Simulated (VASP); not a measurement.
Crystal: ZrGa2S2.

```
Zr Ga S
1.0
     5.14609    0.00000    0.00000
    -2.57305    4.45664    0.00000
     0.00000    0.00000    4.76948
Zr Ga S
1 2 2
Cartesian
  0.0000 0.0000 0.0000
  0.0000 2.9711 2.3847
  2.5730 1.4855 2.3847
  0.0000 2.9711 0.0000
  2.5730 1.4855 0.0000
```

The cell was generated, and may not be a known phase.

```yaml
Program: VASP 6.6.1
Task: relaxation of cell and atoms
Functional: PBE
Potentials_or_basis: VASP PAW PBE potentials, release 64 (Zr_sv, Ga_d, S)
Cutoff: 600 eV
k_mesh: 6 × 6 × 4
Occupations: gaussian, width 0.1 eV
Spin: no spin polarisation
```

At the start: pressure -6.6 GPa; volume 21.88 Å³/atom.

Problem. Where does the relaxation end?

Solution. Over 8 steps the energy falls by 211.8 meV/atom and the volume is 19.96 Å³/atom (-8.7 %); space group P6/mmm (No. 191, to 0.1 Å) before and after.

The path:
| step | energy change (eV) | largest force (eV/Å) | pressure (GPa) | volume (Å³) |
| --- | --- | --- | --- | --- |
| 1 | 0.0000 | 0.0000 | -6.62 | 109.38 |
| 2 | -0.8289 | 0.0000 | 1.29 | 95.35 |
| 3 | -0.8514 | 0.0000 | 5.91 | 91.30 |
| 4 | -0.8649 | 0.0000 | 3.83 | 92.91 |
| 5 | -1.0356 | 0.0000 | 2.34 | 96.43 |
| 6 | -1.0397 | 0.0000 | 2.20 | 97.28 |
| 7 | -1.0495 | 0.0000 | -1.41 | 101.66 |
| 8 | -1.0589 | 0.0000 | 0.04 | 99.82 |

Final structure:
```cif
data_structure
_symmetry_space_group_name_H-M 'P 1'
_symmetry_Int_Tables_number 1
_cell_length_a 4.6653
_cell_length_b 4.6653
_cell_length_c 5.2957
_cell_angle_alpha 90.000
_cell_angle_beta 90.000
_cell_angle_gamma 120.000
_cell_volume 99.82
loop_
_atom_site_label
_atom_site_type_symbol
_atom_site_fract_x
_atom_site_fract_y
_atom_site_fract_z
_atom_site_occupancy
Zr1 Zr 0.00000 0.00000 0.00000 1
Ga1 Ga 0.33333 0.66667 0.50000 1
Ga2 Ga 0.66667 0.33333 0.50000 1
S1 S 0.33333 0.66667 0.00000 1
S2 S 0.66667 0.33333 0.00000 1
```

Timing: the PBE cell relaxation behind this (5 atoms in its input) took 4.5 min on one MPI rank of Intel Xeon 6975P-C (Granite Rapids). The command was `mpirun -np 1 vasp_std > vasp.out`. The host was shared, so the time is rough.
